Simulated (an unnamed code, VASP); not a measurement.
One calculation of Zr18H2SO36, two programs

```
Zr O S H
1.0
    10.79752    0.00000    0.00000
     5.39876    9.35093    0.00000
     0.00000    0.00000   19.90807
Zr O S H
18 36 1 2
Direct
  0.88889 0.22222 0.16248
  0.22222 0.22222 0.16248
  0.55556 0.22222 0.16248
  0.88889 0.55556 0.16248
  0.22222 0.55556 0.16248
  0.55556 0.55556 0.16248
  0.88889 0.88889 0.16248
  0.22222 0.88889 0.16248
  0.55556 0.88889 0.16248
  0.00165 0.99683 0.30549
  0.33322 0.00003 0.30558
  0.66661 0.99923 0.30522
  0.00140 0.33514 0.30550
  0.33069 0.33263 0.30515
  0.67933 0.32606 0.30938
  0.99965 0.66694 0.30455
  0.33101 0.66997 0.30513
  0.66655 0.66686 0.30532
  0.10949 0.44400 0.34502
  0.40933 0.46192 0.35357
  0.78464 0.44860 0.34327
  0.10936 0.78002 0.34501
  0.44403 0.77909 0.34474
  0.77593 0.77888 0.34525
  0.11304 0.11007 0.34488
  0.44433 0.11027 0.34509
  0.78398 0.10092 0.34324
  0.00000 0.00000 0.19938
  0.33333 0.00000 0.19938
  0.66667 0.00000 0.19938
  0.00000 0.33333 0.19938
  0.33333 0.33333 0.19938
  0.66667 0.33333 0.19938
  0.00000 0.66667 0.19938
  0.33333 0.66667 0.19938
  0.66667 0.66667 0.19938
  0.88970 0.22184 0.26927
  0.22279 0.22220 0.26778
  0.55375 0.22916 0.27136
  0.88979 0.55788 0.26701
  0.22125 0.55610 0.26704
  0.55381 0.55032 0.27147
  0.88973 0.88584 0.26704
  0.22265 0.88840 0.26774
  0.55566 0.88890 0.26749
  0.77778 0.77778 0.12558
  0.11111 0.77778 0.12558
  0.44444 0.77778 0.12558
  0.77778 0.11111 0.12558
  0.11111 0.11111 0.12558
  0.44444 0.11111 0.12558
  0.77778 0.44444 0.12558
  0.11111 0.44444 0.12558
  0.44444 0.44444 0.12558
  0.65229 0.35516 0.44783
  0.52996 0.35628 0.43515
  0.71032 0.25176 0.46246
```

Alike in both runs: task single point; functional PBE; dispersion D3(BJ); k mesh 1 × 1 × 1; occupations gaussian, width 0.03 eV; no spin polarisation.

|  | VASP | unnamed code |
| --- | --- | --- |
| version | VASP 6.6.1 | unnamed code |
| potentials or method | VASP PAW PBE potentials, release 64 (Zr_sv, O, S, H) | scalar-relativistic, plane waves, PAW |
| plane-wave cutoff (eV) | 520 | 420 |
| valence electrons in the cell | 440 | 440 |

VASP gave:

* rms of the force components (eV/Å): 2.255

What did the unnamed code give for the same quantities?

rms of the force components (eV/Å): 2.383.

Atom by atom the forces differ by 0.129 eV/Å (rms over components).

Cost of the runs:

|  | VASP | unnamed code |
| --- | --- | --- |
| wall time | not given | 4.6 s |
| run on | 1 core | 8 threads |
| processor | Intel Xeon 8259CL | Intel Xeon Platinum 8375C (Ice Lake) |
| launch command | `mpirun -np 1 vasp_gam > vasp.out` | `dft run input.yaml --threads 8 --pin off --max-ram 15360MiB --backend cpu --events-out ev --progress --plain --runs-dir out` |

Each time is that of a single run on a shared host, so it is rough. A time includes anything else that the run computed. The unnamed code was a development build. These times show the scale of the cost.
